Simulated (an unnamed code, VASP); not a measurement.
# One calculation of CsCl, two programs

The input INCAR:

```
SYSTEM = CsCl
ALGO = Normal ; EDIFF = 1E-8
ENCUT = 400 ; GGA = PE
GGA_COMPAT = .False. ; ISIF = 2
ISMEAR = -1 ; LASPH = .True.
LCHARG = .False. ; LEFG = .True.
LREAL = .False. ; LWAVE = .False.
NBANDS = 15 ; NELM = 120
PREC = Accurate ; SIGMA = 0.03
```

The input KPOINTS:

```
k-points
0
Gamma
  6 6 6
  0 0 0
```

Contents of POSCAR:

```
CsCl
1.0
    4.0883513030      0.0000000000      0.0000000000
    0.0000000000      4.0883513030      0.0000000000
    0.0000000000      0.0000000000      4.0883513030
Cs Cl
1 1
Direct
    0.0000000000      0.0000000000      0.0000000000
    0.5000000000      0.5000000000      0.5000000000
```

Input for the unnamed code:

```yaml
crystal:
  lattice:
    - [4.088351303, 0.0, 0.0]
    - [0.0, 4.088351303, 0.0]
    - [0.0, 0.0, 4.088351303]
  atoms:
    - { symbol: Cs, position: [0.0, 0.0, 0.0] }
    - { symbol: Cl, position: [0.5, 0.5, 0.5] }
kpoints:
  mp_grid: { grid: [6, 6, 6] }
scf:
  occupations: { method: fermi_dirac, width: 0.03 }
hamiltonian:
  xc: pbe
  pseudopotentials: { kind: paw }
output:
  forces: true
  stress: true
  eigenvalues: true
  efg: { contact_densities: true }
```

Change from the starting cell: volume scaled by 0.975, PAW files.

Alike in both runs: task electric field gradients; functional PBE; k mesh 6 × 6 × 6; occupations fermi-dirac, width 0.03 eV; no spin polarisation.

```csv
,VASP,unnamed code
version,VASP 6.6.1,unnamed code
potentials or method,"VASP PAW PBE potentials, release 64 (Cs_sv, Cl)","PAW with the unnamed code's default frozen-core files, scalar-relativistic"
plane-wave cutoff (eV),400,420
valence electrons in the cell,16,16
```

```tsv
	VASP	unnamed code	unnamed code less VASP
gap on the k mesh at the Fermi level (eV)	5.37	5.38	+0.011
pressure (GPa)	1.6	1.5	-0.03
```

Spin-orbit coupling is off throughout.
